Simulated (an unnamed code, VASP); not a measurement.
**ScF6: VASP beside the unnamed code**

```xyz
7
Lattice="-2.8511 2.8511 2.8921 2.8511 -2.8511 2.8921 2.8511 2.8511 -2.8921" Properties=species:S:1:pos:R:3 pbc="T T T"
Sc    0.0000    0.0000    0.0000
F     1.4561    1.4561    2.8921
F     1.3951    1.3951    0.0000
F    -1.4561    1.4561    2.8921
F     1.4561   -1.4561    2.8921
F     0.0000    2.8511    1.4461
F     2.8511    0.0000    1.4461
```

Alike in both runs: functional PBE; k mesh 4 × 4 × 4; occupations gaussian, width 0.2 eV; no spin polarisation.

The unnamed code relaxed the structure, and its values are those at the end. VASP's run is a single point on that final structure, the one shown.

|  | VASP | unnamed code |
| --- | --- | --- |
| version | VASP 6.6.1 | unnamed code |
| potentials or method | VASP PAW PBE potentials, release 64 (Sc_sv, F) | scalar-relativistic, plane waves, PAW |
| plane-wave cutoff (eV) | 600 | 420 |
| valence electrons in the cell | 53 | 53 |

The unnamed code gave:

```
gap on the k mesh at the Fermi level (eV) : none
pressure (GPa)                            : 0.2
rms of the force components (eV/Å)        : 0.026
```

Q: Which values does VASP return?

A: gap on the k mesh at the Fermi level (eV): none; pressure (GPa): 0.3; rms of the force components (eV/Å): 0.080.

A gap of «none» marks a metal or a gap that the smearing closes. With one functional, cell and mesh, what is left measures potentials, basis and numerics.

The k mesh is coarse, so the values compare programs but aren't converged.

How long it took:

- unnamed code: 6.3 s of wall time on 1 thread of an AMD EPYC 9R45 (Zen 5), started by `dft run input.yaml --threads 1 --pin off --max-ram 2560MiB --backend cpu --events-out ev --progress --plain --runs-dir out`.

Each time is that of a single run on a shared host, so it is rough. The unnamed code's time covers its whole relaxation, of 6 steps. The unnamed code was a development build.
